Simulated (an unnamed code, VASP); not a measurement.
**Two plane-wave programs on BH6N**

INCAR

```
PREC = Accurate
ENCUT = 520
EDIFF = 1E-6
ISMEAR = 0
SIGMA = 0.05
LREAL = False
LASPH = True
NELM = 80
ALGO = Normal
ISIF = 2
LWAVE = False
LCHARG = False
GGA = PE
IBRION = 2
NSW = 60
EDIFFG = -0.03
```

The input KPOINTS:

```
regular mesh
0
Gamma
  1 1 1
```

POSCAR

```
BH6N
1.0
   10.2000000000      0.0000000000      0.0000000000
    0.0000000000     10.5000000000      0.0000000000
    0.0000000000      0.0000000000     10.8000000000
B N H
1 1 6
Direct
    0.5396090544      0.4615226328      0.5374085514
    0.4507684411      0.5478249430      0.4535035277
    0.6069665858      0.5269556633      0.6010239977
    0.6069665858      0.3960896023      0.4737931051
    0.4722515230      0.3960896023      0.6010239977
    0.5085034680      0.6039103977      0.3989760023
    0.3930334142      0.4917394882      0.3989760023
    0.3930334142      0.6039103977      0.5080310531
```

Input for the unnamed code:

```yaml
crystal:
  lattice:
    - [10.2, 0.0, 0.0]
    - [0.0, 10.5, 0.0]
    - [0.0, 0.0, 10.8]
  atoms:
    - { symbol: B, position: [0.5396090544, 0.4615226328, 0.5374085514] }
    - { symbol: "N", position: [0.4507684411, 0.547824943, 0.4535035277] }
    - { symbol: H, position: [0.6069665858, 0.5269556633, 0.6010239977] }
    - { symbol: H, position: [0.6069665858, 0.3960896023, 0.4737931051] }
    - { symbol: H, position: [0.472251523, 0.3960896023, 0.6010239977] }
    - { symbol: H, position: [0.508503468, 0.6039103977, 0.3989760023] }
    - { symbol: H, position: [0.3930334142, 0.4917394882, 0.3989760023] }
    - { symbol: H, position: [0.3930334142, 0.6039103977, 0.5080310531] }
basis:
  ecutwfc: 420
kpoints:
  mp_grid: { grid: [1, 1, 1] }
hamiltonian:
  xc: pbe
scf:
  occupations: { method: gaussian, width: 0.05 }
output:
  forces: true
  eigenvalues: true
  populations: true
  write_density: true
  write_potential: true
  elf: true
  volumetric_format: npy
relax:
  adjacent_minimum: "off"
  f_tol: 0.03
  max_steps: 40
```

Alike in both runs: task relaxation of the atoms; functional PBE; k mesh 1 × 1 × 1; occupations gaussian, width 0.05 eV; no spin polarisation.

|  | VASP | unnamed code |
| --- | --- | --- |
| version | VASP 6.6.1 | unnamed code |
| potentials or method | VASP PAW PBE potentials, release 64 (B, N, H) | scalar-relativistic, plane waves, PAW |
| plane-wave cutoff (eV) | 520 | 420 |
| valence electrons in the cell | 14 | 14 |

The unnamed code gave:

- gap on the k mesh at the Fermi level, each at its own relaxed structure (eV): 5.07

Problem. Which values does VASP return?

Solution. gap on the k mesh at the Fermi level, each at its own relaxed structure (eV): 5.08.

The unnamed code's warnings: xc potential rough in thin density.

Time and hardware:

- unnamed code: 5 s of wall time on 4 threads of an Arm Neoverse V1, started by `dft run input.yaml --threads 4 --pin off --max-ram 11264MiB --backend cpu --events-out ev --progress --plain --runs-dir out`.

Each time is that of a single run on a shared host, so it is rough. The unnamed code's time covers its whole relaxation, of 4 steps. The unnamed code was a development build.
